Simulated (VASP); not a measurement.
# Sr (Fm-3m) in VASP: notebook

Sr is run at these levels: LDA; tasks: single point.

Everything below comes from runs of VASP 6.6.1. Logs are shortened: lines on timing, memory, paths and dates and some standing lists are left out, and cuts for length are marked.

## 1. The cell of the first run

It takes space group Fm-3m (No. 225, cubic). The conventional cell has a = 5.487 Å, b = 5.487 Å, c = 5.487 Å, α = 90.00°, β = 90.00°, γ = 90.00°. Within 5.1 Å of Sr (site symmetry m-3m) lie 12 Sr at 3.88 Å.

## 2. Single point, LDA (41.30 Å³/atom)

Contents of POSCAR:

```
Sr
1.0
    0.0000000000      2.7435886718      2.7435886718
    2.7435886718      0.0000000000      2.7435886718
    2.7435886718      2.7435886718      0.0000000000
Sr
1
Direct
    0.0000000000      0.0000000000      0.0000000000
```

Contents of INCAR.step1:

```
PREC     = Accurate       # precision mode
ENCUT    = 520            # plane-wave cutoff, eV
EDIFF    = 1E-6           # SCF threshold, eV
ISMEAR   = -1             # smearing method
SIGMA    = 0.05           # smearing width, eV
LREAL    = F              # projectors in reciprocal space
LASPH    = T              # aspherical terms in the spheres
NELM     = 100            # most SCF steps
ALGO     = Normal         # electronic algorithm
ISIF     = 2              # what is computed and relaxed
LWAVE    = F              # write WAVECAR
LCHARG   = T              # write CHGCAR
GGA      = CA             # functional
NBANDS   = 11             # bands
```

Contents of KPOINTS.step1:

```
regular mesh
0
Gamma
  13 13 13
```

Contents of INCAR.step2:

```
PREC     = Accurate       # precision mode
ENCUT    = 520            # plane-wave cutoff, eV
EDIFF    = 1E-6           # SCF threshold, eV
ISMEAR   = -5             # smearing method
SIGMA    = 0.05           # smearing width, eV
LREAL    = F              # projectors in reciprocal space
LASPH    = T              # aspherical terms in the spheres
NELM     = 100            # most SCF steps
ALGO     = Normal         # electronic algorithm
ISIF     = 2              # what is computed and relaxed
LWAVE    = F              # write WAVECAR
LCHARG   = F              # write CHGCAR
GGA      = CA             # functional
LORBIT   = 11             # projections on sites
NBANDS   = 11             # bands
NEDOS    = 2001           # points of the DOS
ICHARG   = 11             # starting density
```

Contents of KPOINTS.step2:

```
regular mesh
0
Gamma
  20 20 20
```

Potentials or basis: VASP PAW LDA potentials, release 64 (Sr_sv).

Started as:

```
> cat potpaw_LDA.64/Sr_sv/POTCAR > POTCAR
> cp INCAR.step1 INCAR
> cp KPOINTS.step1 KPOINTS
> mpirun -np 1 vasp_std > vasp.out
> cp INCAR.step2 INCAR
> cp KPOINTS.step2 KPOINTS
> mpirun -np 1 vasp_std > vasp.out
```

OUTCAR:

```text
PREC = Accurate
   ENCUT = 520
   EDIFF = 1E-6
   ISMEAR = -5
   LREAL = F
   LASPH = T
   NELM = 100
   ISIF = 2
   GGA = CA
   LORBIT = 11
   ICHARG = 11

 ion  position               nearest neighbor table
   1  0.000  0.000  0.000-

  LATTYP: Found a face centered cubic cell.
 ALAT       =     5.4871773436

  Lattice vectors:

 A1 = (   0.0000000000,   2.7435886718,   2.7435886718)
 A2 = (   2.7435886718,   0.0000000000,   2.7435886718)
 A3 = (   2.7435886718,   2.7435886718,   0.0000000000)

Analysis of symmetry for initial positions (statically):
=====================================================================
 Subroutine PRICEL returns:
 Original cell was already a primitive cell.

 Routine SETGRP: Setting up the symmetry group for a
 face centered cubic supercell.

 Subroutine GETGRP returns: Found 48 space group operations
 (whereof 48 operations were pure point group operations)
 out of a pool of 48 trial point group operations.

The static configuration has the point symmetry O_h .

Analysis of symmetry for dynamics (positions and initial velocities):
=====================================================================
 Subroutine PRICEL returns:
 Original cell was already a primitive cell.

 Routine SETGRP: Setting up the symmetry group for a
 face centered cubic supercell.

 Subroutine GETGRP returns: Found 48 space group operations
 (whereof 48 operations were pure point group operations)
 out of a pool of 48 trial point group operations.

The dynamic configuration has the point symmetry O_h .

 Subroutine INISYM returns: Found 48 space group operations
 (whereof 48 operations are pure point group operations),
 and found     1 'primitive' translations

----------------------------------------------------------------------------------------

                                     Primitive cell

  volume of cell :      41.3035

  direct lattice vectors                    reciprocal lattice vectors
     0.000000000  2.743588672  2.743588672    -0.182243062  0.182243062  0.182243062
     2.743588672  0.000000000  2.743588672     0.182243062 -0.182243062  0.182243062
     2.743588672  2.743588672  0.000000000     0.182243062  0.182243062 -0.182243062

  length of vectors
     3.880020309  3.880020309  3.880020309     0.315654242  0.315654242  0.315654242

  position of ions in fractional coordinates (direct lattice)
     0.000000000  0.000000000  0.000000000

  ion indices of the primitive-cell ions
   primitive index   ion index
                 1           1

----------------------------------------------------------------------------------------

 KPOINTS: regular mesh

Automatic generation of k-mesh.
 Grid dimensions read from file:
 generate k-points for:   20   20   20

 Generating k-lattice:

  Cartesian coordinates                     Fractional coordinates (reciprocal lattice)
    -0.009112153  0.009112153  0.009112153     0.050000000  0.000000000  0.000000000
     0.009112153 -0.009112153  0.009112153     0.000000000  0.050000000  0.000000000
     0.009112153  0.009112153 -0.009112153     0.000000000  0.000000000  0.050000000

  Length of vectors
     0.015782712  0.015782712  0.015782712

  Shift w.r.t. Gamma in fractional coordinates (k-lattice)
     0.000000000  0.000000000  0.000000000

 TETIRR: Found   1093 inequivalent tetrahedra from    48000

 Subroutine IBZKPT returns following result:
 ===========================================

 Found    256 irreducible k-points:

 Following reciprocal coordinates:
            Coordinates               Weight
  0.000000  0.000000  0.000000      1.000000
  0.050000  0.000000  0.000000      8.000000
  0.100000  0.000000  0.000000      8.000000
  0.150000  0.000000  0.000000      8.000000
  0.200000  0.000000  0.000000      8.000000
  0.250000  0.000000  0.000000      8.000000
[... 16 lines left out ...]
 -0.400000  0.050000  0.000000     24.000000
 -0.350000  0.050000  0.000000     24.000000
 [... further k-points ...]
   k-points           NKPTS =    256   k-points in BZ     NKDIM =    256   number of bands    NBANDS=     11
   number of dos      NEDOS =   2001   number of ions     NIONS =      1
   total plane-waves  NPLWV =  27000
   dimension x,y,z NGX =    30 NGY =   30 NGZ =   30
   dimension x,y,z NGXF=    60 NGYF=   60 NGZF=   60
   ions per type =               1
   NGX,Y,Z   is equivalent  to a cutoff of  12.85, 12.85, 12.85 a.u.
   NGXF,Y,Z  is equivalent  to a cutoff of  25.71, 25.71, 25.71 a.u.
 SYSTEM =  unknown system
   PREC   = accura    normal or accurate (medium, high low for compatibility)
   ISTART =      0    job   : 0-new  1-cont  2-samecut
   ICHARG =     11    charge: 1-file 2-atom 10-const
   ISPIN  =      1    spin polarized calculation?
   LNONCOLLINEAR =      F non collinear calculations
   LSORBIT =      F    spin-orbit coupling
   LASPH  =      T    aspherical Exc in radial PAW
   ENCUT  =  520.0 eV  38.22 Ry    6.18 a.u.   7.21  7.21  7.21*2*pi/ulx,y,z
   NELM   =    100;   NELMIN=  2; NELMDL=  0     # of ELM steps
   EDIFF  = 0.1E-05   stopping-criterion for ELM
   LREAL  =      F    real-space projection
   EDIFFG = 0.1E-04   stopping-criterion for IOM
   NSW    =      0    number of steps for IOM
   IBRION =     -1    ionic relax: 0-MD 1-quasi-New 2-CG
   NFREE  =      0    steps in history (QN), initial steepest desc. (CG)
   ISIF   =      2    stress and relaxation
   ISYM   =      2    0-nonsym 1-usesym 2-fastsym
   POTIM  = 0.5000    time-step for ionic-motion
   TEBEG  =    0.0;   TEEND  =   0.0 temperature during run
   PSTRESS=    0.0 pullay stress
   NELECT =      10.0000    total number of electrons
   NUPDOWN=      -1.0000    fix difference up-down
   EMIN   =  10.00;   EMAX   =-10.00  energy-range for DOS
   EFERMI =   0.00;   METHOD = LEGACY
   ISMEAR =    -5;   SIGMA  =   0.05  broadening in eV -4-tet -1-fermi 0-gaus
   EFERMI_NEDOS =   21; number of points for ismear=-14 and -15
   IALGO  =     38    algorithm
   IMIX   =      4    mixing-type and parameters
     AMIX     =   0.40;   BMIX     =  1.00
     AMIX_MAG =   1.60;   BMIX_MAG =  1.00
  volume/ion in A,a.u.               =      41.30       278.73
  Fermi-wavevector in a.u.,A,eV,Ry     =   1.020342  1.928167 14.165000  1.041098
  Thomas-Fermi vector in A             =   2.153906
   LORBIT       =     11    0 simple, 1 ext, 2 COOP (PROOUT), +10 PAW based schemes
   GGA     = CA    functional components
   LHFCALC =     F    Hartree Fock is set to
   AEXX    =    0.0000 exact exchange contribution
   IVDW    =     0    specifies the selected vdW correction
   LEPSILON=     F    determine dielectric tensor
   LRPA    =     F    only Hartree local field effects (RPA)
 non-spin polarized calculation
 Fermi weights with tetrahedron method with Bloechl corrections
  energy-cutoff  :      520.00
  volume of cell :       41.30
 maximum number of plane-waves:      1139
 NGX is ok and might be reduce to    30

 number of electron      10.0000000 magnetization

 Free energy of the ion-electron system (eV)
  ---------------------------------------------------
  ext. energy  EPLUGINS =         0.00000000
  ---------------------------------------------------
  free energy    TOTEN  =        -1.83809204 eV

  energy without entropy =       -1.83809204  energy(sigma->0) =       -1.83809204

 E-fermi :   2.4644     XC(G=0):  -8.5091

 val. band max:        2.4480235978   @ k =  -0.3500   0.3500   0.1500
 cond. band min:       2.4793104883   @ k =   0.5000   0.5000   0.0000
 fundamental gap:      0.0312868905
 Fermi energy:         2.4643609570

 k-point     1 :       0.0000    0.0000    0.0000
  band No.  band energies     occupation
      1     -33.4495      2.00000
      2     -15.3256      2.00000
      3     -15.3256      2.00000
      4     -15.3256      2.00000
      5      -1.5499      2.00000
      6       5.0435      0.00000
      7       5.0435      0.00000
      8       5.0435      0.00000
      9       7.0294      0.00000
     10       7.0294      0.00000
     11      10.5832      0.00000

 k-point     2 :       0.0500    0.0000    0.0000
  band No.  band energies     occupation
      1     -33.4482      2.00000
      2     -15.3395      2.00000
      3     -15.3273      2.00000
      4     -15.3273      2.00000
      5      -1.4948      2.00000
      6       4.9615      0.00000
      7       5.0711      0.00000
      8       5.0711      0.00000
      9       6.9887      0.00000
     10       6.9887      0.00000
     11      10.7293      0.00000

 k-point     3 :       0.1000    0.0000    0.0000
  band No.  band energies     occupation
      1     -33.4444      2.00000
      2     -15.3796      2.00000
      3     -15.3322      2.00000
      4     -15.3322      2.00000
      5      -1.3329      2.00000
      6       4.7433      0.00000
      7       5.1448      0.00000
      8       5.1448      0.00000
      9       6.8895      0.00000
     10       6.8895      0.00000
     11      11.1150      0.00000

 k-point     4 :       0.1500    0.0000    0.0000
  band No.  band energies     occupation
      1     -33.4385      2.00000
      2     -15.4411      2.00000
      3     -15.3399      2.00000
      4     -15.3399      2.00000
      5      -1.0735      2.00000
      6       4.4483      0.00000
      7       5.2341      0.00000
      8       5.2341      0.00000
      9       6.7946      0.00000
     10       6.7946      0.00000
     11      11.4030      0.00000

 k-point     5 :       0.2000    0.0000    0.0000
  band No.  band energies     occupation
      1     -33.4311      2.00000
      2     -15.5174      2.00000
      3     -15.3495      2.00000
      4     -15.3495      2.00000
      5      -0.7324      2.00000
      6       4.1322      0.00000
      7       5.2844      0.00000
      8       5.2844      0.00000
      9       6.7912      0.00000
     10       6.7912      0.00000
     11      11.0329      0.00000
[... 211 lines left out ...]
 k-point    21 :       0.5000    0.0500    0.0000
  band No.  band energies     occupation
      1     -33.3957      2.00000
      2     -15.8519      2.00000
      3     -15.4023      2.00000
      4     -15.3970      2.00000
      5       1.2042      2.00000
      6       3.1535      0.00000
      7       4.7640      0.00000
      8       4.8849      0.00000
      9       8.4434      0.00000
     10       8.4861      0.00000
     11       9.9348      0.00000

 k-point    22 :      -0.4500    0.0500    0.0000
  band No.  band energies     occupation
      1     -33.3961      2.00000
      2     -15.8478      2.00000
      3     -15.4041      2.00000
      4     -15.3941      2.00000
      5       1.1771      2.00000
      6       3.1616      0.00000
      7       4.7734      0.00000
      8       4.8878      0.00000
      9       8.3181      0.00000
     10       8.5315      0.00000
     11       9.9143      0.00000

 k-point    23 :      -0.4000    0.0500    0.0000
  band No.  band energies     occupation
      1     -33.3991      2.00000
      2     -15.8202      2.00000
      3     -15.4024      2.00000
      4     -15.3880      2.00000
      5       0.9917      2.00000
      6       3.2141      0.00000
      7       4.8216      0.00000
      8       4.9381      0.00000
      9       7.9621      0.00000
     10       8.3733      0.00000
     11       9.9048      0.00000

 k-point    24 :      -0.3500    0.0500    0.0000
  band No.  band energies     occupation
      1     -33.4043      2.00000
      2     -15.7714      2.00000
      3     -15.3973      2.00000
      4     -15.3795      2.00000
      5       0.6762      2.00000
      6       3.3238      0.00000
      7       4.9079      0.00000
      8       5.0316      0.00000
      9       7.5262      0.00000
     10       8.0490      0.00000
     11      10.0134      0.00000

 [... further k-points ...]

------------------------ aborting loop because EDIFF is reached ----------------------------------------

  FORCE on cell =-STRESS in cart. coord.  units (eV):
  Direction    XX          YY          ZZ          XY          YZ          ZX
  --------------------------------------------------------------------------------------
  -------------------------------------------------------------------------------------
  Total        0.7528834      0.7528834      0.7528834     -0.0000000      0.0000000     -0.0000000
  in kB       29.2046027     29.2046027     29.2046027     -0.0000000      0.0000000     -0.0000000
  external PRESSURE =      29.2046027 kB  Pullay stress =       0.0000000 kB

 VOLUME and BASIS-vectors are now :
 -----------------------------------------------------------------------------
  energy-cutoff  :      520.00
  volume of cell :       41.30
      direct lattice vectors                 reciprocal lattice vectors
     0.000000000  2.743588672  2.743588672    -0.182243062  0.182243062  0.182243062
     2.743588672  0.000000000  2.743588672     0.182243062 -0.182243062  0.182243062
     2.743588672  2.743588672  0.000000000     0.182243062  0.182243062 -0.182243062

 POSITION                                       TOTAL-FORCE (eV/Angst)
 -----------------------------------------------------------------------------------
      0.00000      0.00000      0.00000         0.000000      0.000000      0.000000
 -----------------------------------------------------------------------------------
    total drift:                                0.000000     -0.000000     -0.000000

  FREE ENERGIE OF THE ION-ELECTRON SYSTEM (eV)
  ---------------------------------------------------
  free  energy   TOTEN  =        -1.8380920432 eV

  energy  without entropy=       -1.8380920432  energy(sigma->0) =       -1.83809204

 total charge

# of ion       s       p       d       tot
------------------------------------------
    1        2.085   5.697   0.213   7.996
```

Run time: 1.8 min. Hardware: 1 thread of Oxide Virtual Turin-like, shared host; peak memory 0.2 GiB.

Results:

- Valence electrons inside the program's atomic spheres: Sr 8.00

(Part 1 of 2 ends here.)
